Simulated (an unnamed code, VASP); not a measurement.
Two plane-wave programs on Mg2GeN3

```
CELL_PARAMETERS angstrom
5.11086 -2.95726 0.00000
5.11086 2.95726 0.00000
0.00000 0.00000 4.97330
ATOMIC_POSITIONS crystal
Mg 0.50156 0.16804 0.02093
Mg 0.49844 0.83196 0.52093
Mg 0.16804 0.50156 0.52093
Mg 0.83196 0.49844 0.02093
Ge 0.16307 0.83693 0.00380
Ge 0.83693 0.16307 0.50380
N 0.47215 0.83409 0.08479
N 0.16591 0.52785 0.08479
N 0.13860 0.86140 0.62376
N 0.83409 0.47215 0.58479
N 0.52785 0.16591 0.58479
N 0.86140 0.13860 0.12376
```

Alike in both runs: task relaxation of cell and atoms; functional PBE; k mesh 6 × 6 × 6; occupations gaussian, width 0.1 eV; no spin polarisation.

```csv
,VASP,unnamed code
version,VASP 6.6.1,unnamed code
potentials or method,"VASP PAW PBE potentials, release 64 (Mg, Ge_d, N)","scalar-relativistic, plane waves, PAW"
plane-wave cutoff (eV),600,420
valence electrons in the cell,66,98
```

```csv
,VASP,unnamed code,unnamed code less VASP
"gap on the k mesh at the Fermi level, each at its own relaxed structure (eV)",none,none,-
relaxed volume (Å³/atom),12.48,12.53,+0.049
relaxed length of the cell vector where the two differ most in proportion (Å),4.960,4.972,+0.0121
```

A gap of «none» marks a metal or a gap that the smearing closes. VASP's potentials hold 66 valence electrons a cell and the unnamed code's 98, so a difference there can come from the potentials and not from the codes.

Run times:

|  | VASP | unnamed code |
| --- | --- | --- |
| wall time | not given | 29 s |
| run on | 1 core | 3 threads |
| processor | Intel Xeon 8259CL | Intel Xeon 6975P-C (Granite Rapids) |
| launch command | `mpirun -np 1 vasp_std > vasp.out` | `dft run input.yaml --threads 3 --pin off --max-ram 7680MiB --backend cpu --events-out ev --progress --plain --runs-dir out` |

Each time is that of a single run on a shared host, so it is rough. The unnamed code's time covers its whole relaxation, of 4 steps. The unnamed code was a development build. These times show the scale of the cost.
